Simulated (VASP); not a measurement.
# Tl (P6_3/mmc) in VASP: notebook

Runs on Tl. Level: PBE. Tasks: single point.

Program: VASP 6.6.1. These are calculated values, not measurements. Logs are shortened: lines on timing, memory, paths and dates and some standing lists are left out, and cuts for length are marked.

### 1 The cell of the first run

The structure is hexagonal, space group P6_3/mmc (No. 194). The conventional cell has a = 3.594 Å, b = 3.594 Å, c = 5.967 Å, α = 90.00°, β = 90.00°, γ = 120.00°. Tl (site symmetry -6m2) has 12 Tl at 3.59 to 3.63 Å within 4.7 Å.

### 2 Single point, PBE (strain +0.040 along x and y, +0.080 along z)

Input file INCAR:

```
  ALGO = Fast
  EDIFF = 1E-6
  ENCUT = 520
  GGA = PE
  ISIF = 2
  ISMEAR = 0
  LASPH = True
  LCHARG = False
  LREAL = False
  LWAVE = False
  NBANDS = 20
  NELM = 100
  PREC = Accurate
  SIGMA = 0.15
```

Input file KPOINTS:

```
k-points
0
Gamma
  18 18 10
```

Input file POSCAR:

```
Tl
1.0
    3.5942382908      0.0000000000      0.0000000000
   -1.7971191454      3.1127016671      0.0000000000
    0.0000000000      0.0000000000      5.9670000000
Tl
2
Direct
    0.3333333333      0.6666666667      0.2500000000
    0.6666666667      0.3333333333      0.7500000000
```

Potentials or basis: VASP PAW PBE potentials, release 64 (Tl_d).

Started as:

```sh
> cat potpaw_PBE.64/Tl_d/POTCAR > POTCAR
> mpirun -np 1 vasp_std > vasp.out
```

OUTCAR:

```text
EDIFF = 1E-6
   ENCUT = 520
   GGA = PE
   ISIF = 2
   ISMEAR = 0
   LASPH = True
   LREAL = False
   NELM = 100
   PREC = Accurate

 ion  position               nearest neighbor table
   1  0.333  0.667  0.250-   2 3.63   2 3.63   2 3.63   2 3.63   2 3.63   2 3.63
   2  0.667  0.333  0.750-   1 3.63   1 3.63   1 3.63   1 3.63   1 3.63   1 3.63

  LATTYP: Found a hexagonal cell.
 ALAT       =     3.5942382908
 C/A-ratio  =     1.6601570395

  Lattice vectors:

 A1 = (   3.5942382908,   0.0000000000,   0.0000000000)
 A2 = (  -1.7971191454,   3.1127016671,   0.0000000000)
 A3 = (   0.0000000000,   0.0000000000,   5.9670000000)

Analysis of symmetry for initial positions (statically):
=====================================================================
 Subroutine PRICEL returns:
 Original cell was already a primitive cell.

 Routine SETGRP: Setting up the symmetry group for a
 hexagonal supercell.

 Subroutine GETGRP returns: Found 24 space group operations
 (whereof 12 operations were pure point group operations)
 out of a pool of 24 trial point group operations.

The static configuration has the point symmetry D_3d.
 The point group associated with its full space group is D_6h.

Analysis of symmetry for dynamics (positions and initial velocities):
=====================================================================
 Subroutine PRICEL returns:
 Original cell was already a primitive cell.

 Routine SETGRP: Setting up the symmetry group for a
 hexagonal supercell.

 Subroutine GETGRP returns: Found 24 space group operations
 (whereof 12 operations were pure point group operations)
 out of a pool of 24 trial point group operations.

The dynamic configuration has the point symmetry D_3d.
 The point group associated with its full space group is D_6h.

 Subroutine INISYM returns: Found 24 space group operations
 (whereof 12 operations are pure point group operations),
 and found     1 'primitive' translations

----------------------------------------------------------------------------------------

                                     Primitive cell

  volume of cell :      66.7576

  direct lattice vectors                    reciprocal lattice vectors
     3.594238291  0.000000000  0.000000000     0.278223067  0.160632162  0.000000000
    -1.797119145  3.112701667  0.000000000     0.000000000  0.321264325  0.000000000
     0.000000000  0.000000000  5.967000000     0.000000000  0.000000000  0.167588403

  length of vectors
     3.594238291  3.594238291  5.967000000     0.321264325  0.321264325  0.167588403

  position of ions in fractional coordinates (direct lattice)
     0.333333333  0.666666667  0.250000000
     0.666666667  0.333333333  0.750000000

  ion indices of the primitive-cell ions
   primitive index   ion index
                 1           1
                 2           2

----------------------------------------------------------------------------------------

 KPOINTS: k-points

Automatic generation of k-mesh.
 Grid dimensions read from file:
 generate k-points for:   18   18   10

 Generating k-lattice:

  Cartesian coordinates                     Fractional coordinates (reciprocal lattice)
     0.015456837  0.008924009  0.000000000     0.055555556  0.000000000  0.000000000
     0.000000000  0.017848018  0.000000000     0.000000000  0.055555556  0.000000000
     0.000000000  0.000000000  0.016758840     0.000000000  0.000000000  0.100000000

  Length of vectors
     0.017848018  0.017848018  0.016758840

  Shift w.r.t. Gamma in fractional coordinates (k-lattice)
     0.000000000  0.000000000  0.000000000

 Subroutine IBZKPT returns following result:
 ===========================================

 Found    222 irreducible k-points:

 Following reciprocal coordinates:
            Coordinates               Weight
  0.000000  0.000000  0.000000      1.000000
  0.055556 -0.000000  0.000000      6.000000
  0.111111 -0.000000  0.000000      6.000000
  0.166667  0.000000  0.000000      6.000000
  0.222222  0.000000  0.000000      6.000000
  0.277778  0.000000  0.000000      6.000000
[... 16 lines left out ...]
  0.333333  0.111111  0.000000     12.000000
  0.388889  0.111111  0.000000     12.000000
 [... further k-points ...]
   k-points           NKPTS =    222   k-points in BZ     NKDIM =    222   number of bands    NBANDS=     20
   number of dos      NEDOS =    301   number of ions     NIONS =      2
   total plane-waves  NPLWV =  37632
   dimension x,y,z NGX =    28 NGY =   28 NGZ =   48
   dimension x,y,z NGXF=    56 NGYF=   56 NGZF=   96
   ions per type =               2
   NGX,Y,Z   is equivalent  to a cutoff of  12.95, 12.95, 13.37 a.u.
   NGXF,Y,Z  is equivalent  to a cutoff of  25.90, 25.90, 26.75 a.u.
 SYSTEM =  unknown system
   PREC   = accura    normal or accurate (medium, high low for compatibility)
   ISTART =      0    job   : 0-new  1-cont  2-samecut
   ICHARG =      2    charge: 1-file 2-atom 10-const
   ISPIN  =      1    spin polarized calculation?
   LNONCOLLINEAR =      F non collinear calculations
   LSORBIT =      F    spin-orbit coupling
   LASPH  =      T    aspherical Exc in radial PAW
   ENCUT  =  520.0 eV  38.22 Ry    6.18 a.u.   6.68  6.68 11.09*2*pi/ulx,y,z
   NELM   =    100;   NELMIN=  2; NELMDL= -5     # of ELM steps
   EDIFF  = 0.1E-05   stopping-criterion for ELM
   LREAL  =      F    real-space projection
   EDIFFG = 0.1E-04   stopping-criterion for IOM
   NSW    =      0    number of steps for IOM
   IBRION =     -1    ionic relax: 0-MD 1-quasi-New 2-CG
   NFREE  =      0    steps in history (QN), initial steepest desc. (CG)
   ISIF   =      2    stress and relaxation
   ISYM   =      2    0-nonsym 1-usesym 2-fastsym
   POTIM  = 0.5000    time-step for ionic-motion
   TEBEG  =    0.0;   TEEND  =   0.0 temperature during run
   PSTRESS=    0.0 pullay stress
   NELECT =      26.0000    total number of electrons
   NUPDOWN=      -1.0000    fix difference up-down
   EMIN   =  10.00;   EMAX   =-10.00  energy-range for DOS
   EFERMI =   0.00;   METHOD = LEGACY
   ISMEAR =     0;   SIGMA  =   0.15  broadening in eV -4-tet -1-fermi 0-gaus
   EFERMI_NEDOS =   21; number of points for ismear=-14 and -15
   IALGO  =     68    algorithm
   IMIX   =      4    mixing-type and parameters
     AMIX     =   0.40;   BMIX     =  1.00
     AMIX_MAG =   1.60;   BMIX_MAG =  1.00
  volume/ion in A,a.u.               =      33.38       225.25
  Fermi-wavevector in a.u.,A,eV,Ry     =   1.195545  2.259252 19.447176  1.429327
  Thomas-Fermi vector in A             =   2.331507
   LORBIT       =      0    0 simple, 1 ext, 2 COOP (PROOUT), +10 PAW based schemes
   GGA     = PE    functional components
   LHFCALC =     F    Hartree Fock is set to
   AEXX    =    0.0000 exact exchange contribution
   IVDW    =     0    specifies the selected vdW correction
   LEPSILON=     F    determine dielectric tensor
   LRPA    =     F    only Hartree local field effects (RPA)
 non-spin polarized calculation
 RMM-DIIS sequential band-by-band and
 Gauss-broadening in eV      SIGMA  =   0.15
  energy-cutoff  :      520.00
  volume of cell :       66.76
 maximum number of plane-waves:      1824
 NGX is ok and might be reduce to    28

 number of electron      26.0000005 magnetization

 Free energy of the ion-electron system (eV)
  ---------------------------------------------------
  ext. energy  EPLUGINS =         0.00000000
  ---------------------------------------------------
  free energy    TOTEN  =        -4.43097339 eV

  energy without entropy =       -4.41879387  energy(sigma->0) =       -4.42488363

 E-fermi :   5.1132     XC(G=0):  -9.4403

 val. band max:        5.0947632849   @ k =   0.2222   0.1667   0.2000
 cond. band min:       5.1185813794   @ k =   0.3333  -0.0000   0.4000
 fundamental gap:      0.0238180945
 Fermi energy:         5.1132296604

 k-point     1 :       0.0000    0.0000    0.0000
  band No.  band energies     occupation
      1      -6.4755      2.00000
      2      -6.3854      2.00000
      3      -6.3482      2.00000
      4      -6.3482      2.00000
      5      -6.3191      2.00000
      6      -6.3191      2.00000
[... 12 lines left out ...]
     19      15.2008      0.00000
     20      15.3175      0.00000

 k-point     2 :       0.0556   -0.0000    0.0000
  band No.  band energies     occupation
      1      -6.4682      2.00000
      2      -6.3870      2.00000
      3      -6.3435      2.00000
      4      -6.3384      2.00000
      5      -6.3196      2.00000
      6      -6.3097      2.00000
[... 12 lines left out ...]
     19      15.4690      0.00000
     20      15.7033      0.00000

 k-point     3 :       0.1111   -0.0000    0.0000
  band No.  band energies     occupation
      1      -6.4546      2.00000
      2      -6.3891      2.00000
      3      -6.3336      2.00000
      4      -6.3134      2.00000
      5      -6.3100      2.00000
      6      -6.2827      2.00000
[... 12 lines left out ...]
     19      15.1031      0.00000
     20      16.3598      0.00000

 k-point     4 :       0.1667    0.0000    0.0000
  band No.  band energies     occupation
      1      -6.4597      2.00000
      2      -6.3729      2.00000
      3      -6.3390      2.00000
      4      -6.2853      2.00000
      5      -6.2796      2.00000
      6      -6.2676      2.00000
[... 12 lines left out ...]
     19      14.4122      0.00000
     20      15.8936      0.00000

 k-point     5 :       0.2222    0.0000    0.0000
  band No.  band energies     occupation
      1      -6.4842      2.00000
      2      -6.3649      2.00000
      3      -6.3263      2.00000
      4      -6.3207      2.00000
      5      -6.2860      2.00000
      6      -6.2313      2.00000
[... 12 lines left out ...]
     19      13.8442      0.00000
     20      15.5361      0.00000

 k-point     6 :       0.2778    0.0000    0.0000
  band No.  band energies     occupation
      1      -6.5143      2.00000
      2      -6.3825      2.00000
      3      -6.3612      2.00000
      4      -6.3045      2.00000
      5      -6.2898      2.00000
      6      -6.1772      2.00000
[... 12 lines left out ...]
     19      13.4277      0.00000
     20      15.2155      0.00000

 k-point     7 :       0.3333   -0.0000    0.0000
  band No.  band energies     occupation
      1      -6.5431      2.00000
      2      -6.4024      2.00000
      3      -6.4012      2.00000
      4      -6.3211      2.00000
      5      -6.2559      2.00000
      6      -6.1989      2.00000
[... 12 lines left out ...]
     19      13.1317      0.00000
     20      14.9108      0.00000
[... 277 lines left out ...]
 k-point    20 :       0.1667    0.1111    0.0000
  band No.  band energies     occupation
      1      -6.4459      2.00000
      2      -6.3952      2.00000
      3      -6.3269      2.00000
      4      -6.3079      2.00000
      5      -6.3033      2.00000
      6      -6.2597      2.00000
[... 12 lines left out ...]
     19      14.7612      0.00000
     20      15.1212      0.00000

 k-point    21 :       0.2222    0.1111    0.0000
  band No.  band energies     occupation
      1      -6.4747      2.00000
      2      -6.3783      2.00000
      3      -6.3680      2.00000
      4      -6.3174      2.00000
      5      -6.2962      2.00000
      6      -6.2118      2.00000
[... 12 lines left out ...]
     19      14.1985      0.00000
     20      14.8419      0.00000

 k-point    22 :       0.2778    0.1111    0.0000
  band No.  band energies     occupation
      1      -6.5019      2.00000
      2      -6.4078      2.00000
      3      -6.3785      2.00000
      4      -6.3283      2.00000
      5      -6.2685      2.00000
      6      -6.1983      2.00000
[... 12 lines left out ...]
     19      13.8076      0.00000
     20      14.5942      0.00000

 k-point    23 :       0.3333    0.1111    0.0000
  band No.  band energies     occupation
      1      -6.5239      2.00000
      2      -6.4405      2.00000
      3      -6.3863      2.00000
      4      -6.3353      2.00000
      5      -6.2384      2.00000
      6      -6.2197      2.00000
[... 12 lines left out ...]
     19      13.5452      0.00000
     20      14.4112      0.00000

 k-point    24 :       0.3889    0.1111    0.0000
  band No.  band energies     occupation
      1      -6.5382      2.00000
      2      -6.4619      2.00000
      3      -6.3933      2.00000
      4      -6.3388      2.00000
      5      -6.2341      2.00000
      6      -6.2169      2.00000
[... 12 lines left out ...]
     19      13.3922      0.00000
     20      14.3001      0.00000

 [... further k-points ...]

------------------------ aborting loop because EDIFF is reached ----------------------------------------

  FORCE on cell =-STRESS in cart. coord.  units (eV):
  Direction    XX          YY          ZZ          XY          YZ          ZX
  --------------------------------------------------------------------------------------
  -------------------------------------------------------------------------------------
  Total       -0.4580456     -0.4580456     -0.9338285     -0.0000000     -0.0000000      0.0000000
  in kB      -10.9930680    -10.9930680    -22.4118287     -0.0000000     -0.0000000      0.0000000
  external PRESSURE =     -14.7993216 kB  Pullay stress =       0.0000000 kB

 VOLUME and BASIS-vectors are now :
 -----------------------------------------------------------------------------
  energy-cutoff  :      520.00
  volume of cell :       66.76
      direct lattice vectors                 reciprocal lattice vectors
     3.594238291  0.000000000  0.000000000     0.278223067  0.160632162  0.000000000
    -1.797119145  3.112701667  0.000000000     0.000000000  0.321264325  0.000000000
     0.000000000  0.000000000  5.967000000     0.000000000  0.000000000  0.167588403

 POSITION                                       TOTAL-FORCE (eV/Angst)
 -----------------------------------------------------------------------------------
     -0.00000      2.07513      1.49175         0.000000      0.000000      0.000000
      1.79712      1.03757      4.47525        -0.000000     -0.000000      0.000000
 -----------------------------------------------------------------------------------
    total drift:                               -0.000000      0.000000     -0.000000

  FREE ENERGIE OF THE ION-ELECTRON SYSTEM (eV)
  ---------------------------------------------------
  free  energy   TOTEN  =        -4.4309733893 eV

  energy  without entropy=       -4.4187938669  energy(sigma->0) =       -4.42488363
```

Wall time 1.7 min (1 thread of Intel Xeon 8481C, shared host); peak memory 0.36 GiB.

What came out:

```
Free energy            : -4.4310 eV
Pressure               : -1.5 GPa
Band gap on the k mesh : zero (bands 13 and 14 overlap by 4.41 eV)
```

Stress tensor (GPa, compression positive):
```
-1.10  0.00  0.00
 0.00 -1.10  0.00
 0.00  0.00 -2.24
```

Caveat: the cell differs from its parent crystal (strain +0.040 along x and y, +0.080 along z); spin-orbit coupling is left out, which moves the levels of the heavy elements.

### 3 Single point, PBE (strain +0.080 along x and y, +0.040 along z)

Input file INCAR:

```
PREC = Accurate ; ENCUT = 520
EDIFF = 1E-6 ; ISMEAR = 0
SIGMA = 0.15 ; LREAL = F
LASPH = T ; NELM = 80
ALGO = Fast ; ISIF = 2
LWAVE = F ; LCHARG = F
GGA = PE ; NBANDS = 20
```

Input file KPOINTS:

```
Automatic mesh
0
Gamma
  18 18 10
```

Input file POSCAR:

```
Tl
1.0
    3.7324782250      0.0000000000      0.0000000000
   -1.8662391125      3.2324209619      0.0000000000
    0.0000000000      0.0000000000      5.7460000000
Tl
2
Direct
    0.3333333333      0.6666666667      0.2500000000
    0.6666666667      0.3333333333      0.7500000000
```

Potentials or basis: VASP PAW PBE potentials, release 64 (Tl_d).

Started as:

```sh
> cat potpaw_PBE.64/Tl_d/POTCAR > POTCAR
> mpirun -np 1 vasp_std > vasp.out
```

It took 2.5 min on 1 thread of Intel Xeon 8481C, shared host; peak memory 0.37 GiB.

Results (log left out):

```
Free energy            : -4.4169 eV
Pressure               : -2.0 GPa
Band gap on the k mesh : zero (bands 13 and 14 overlap by 4.86 eV)
```

Levels at points of the mesh, in eV from the Fermi level:
```tsv
k point	band 9	band 10	band 11	band 12	band 13	band 14	band 15	band 16	band 17	band 18
(0.00, 0.00, 0.00)	-11.13	-11.13	-8.90	-4.92	-2.04	6.36	6.36	8.15	8.15	9.18
(0.50, 0.00, 0.00)	-11.13	-11.09	-5.78	-4.65	-0.69	0.75	1.32	3.22	3.43	7.00
(0.00, 0.00, 0.50)	-11.20	-11.20	-7.67	-7.67	3.14	3.14	7.23	7.23	7.23	7.23
(0.50, 0.00, 0.50)	-11.13	-11.13	-4.94	-4.94	-1.71	-1.71	4.66	4.66	5.36	5.36
```

Caveat: the cell differs from its parent crystal (strain +0.080 along x and y, +0.040 along z); spin-orbit coupling is left out, which moves the levels of the heavy elements.

### 4 Single point, PBE (strain +0.080 along x and y, +0.080 along z)

Input file INCAR:

```
SYSTEM = Tl
PREC = Accurate ; ENCUT = 520
EDIFF = 1E-6 ; ISMEAR = 0
SIGMA = 0.15 ; LREAL = .False.
LASPH = .True. ; NELM = 60
ALGO = Fast ; ISIF = 2
LWAVE = .False. ; LCHARG = .False.
GGA = PE ; NBANDS = 20
```

Input file KPOINTS:

```
Automatic mesh
0
Gamma
  18 18 10
  0 0 0
```

Changes to POSCAR since step 3:

```diff
@@ -4,3 +4,3 @@
    -1.8662391125      3.2324209619      0.0000000000
-    0.0000000000      0.0000000000      5.7460000000
+    0.0000000000      0.0000000000      5.9670000000
 Tl
```

Started as:

```sh
> cat potpaw_PBE.64/Tl_d/POTCAR > POTCAR
> mpirun -np 1 vasp_std > vasp.out
```

It took 2.6 min on 1 thread of Intel Xeon 8481C, shared host; peak memory 0.38 GiB.

The run converged. Its results:

| Quantity | Value |
| --- | --- |
| Free energy | -4.3756 eV |
| Pressure | -2.6 GPa |
| Band gap on the k mesh | zero (bands 13 and 14 overlap by 4.26 eV) |

Stress tensor (GPa, compression positive):
```
-2.35  0.00  0.00
 0.00 -2.35  0.00
 0.00  0.00 -3.08
```

Levels at points of the mesh, in eV from the Fermi level:
```
           k point  band 10  band 11  band 12  band 13  band 14  band 15  band 16  band 17
(0.00, 0.00, 0.00)   -11.17    -8.72    -5.25    -2.05     6.50     6.50     8.11     8.11
(0.50, 0.00, 0.00)   -11.15    -5.66    -4.61    -0.86     0.49     1.27     3.28     3.39
(0.00, 0.00, 0.50)   -11.23    -7.60    -7.60     2.58     2.58     7.28     7.28     7.28
(0.50, 0.00, 0.50)   -11.16    -4.93    -4.93    -1.63    -1.63     4.68     4.68     4.98
```

Caveat: the cell differs from its parent crystal (strain +0.080 along x and y, +0.080 along z); spin-orbit coupling is left out, which moves the levels of the heavy elements.

### 5 Overview

```csv
cell,gap on the mesh (eV),pressure (GPa)
"a = 3.594, b = 3.594, c = 5.967 Å, angles 90.0, 90.0, 120.0°, 2 atoms",none,-1.5
"a = 3.732, b = 3.732, c = 5.746 Å, angles 90.0, 90.0, 120.0°, 2 atoms",none,-2.0
"a = 3.732, b = 3.732, c = 5.967 Å, angles 90.0, 90.0, 120.0°, 2 atoms",none,-2.6
```

Alike in all rows: task single point; level PBE; potentials or basis VASP PAW PBE potentials, release 64 (Tl_d); no spin polarisation; k mesh 18 × 18 × 10; cutoff (eV) 520; smearing gaussian 0.15 eV.

Caveats: spin-orbit coupling is left out, which moves the levels of the heavy elements.

Total energies depend on the potentials used, so only differences within one code and one set of settings carry meaning.

The gap in the log of VASP goes by the Fermi energy; the results here count the filled bands.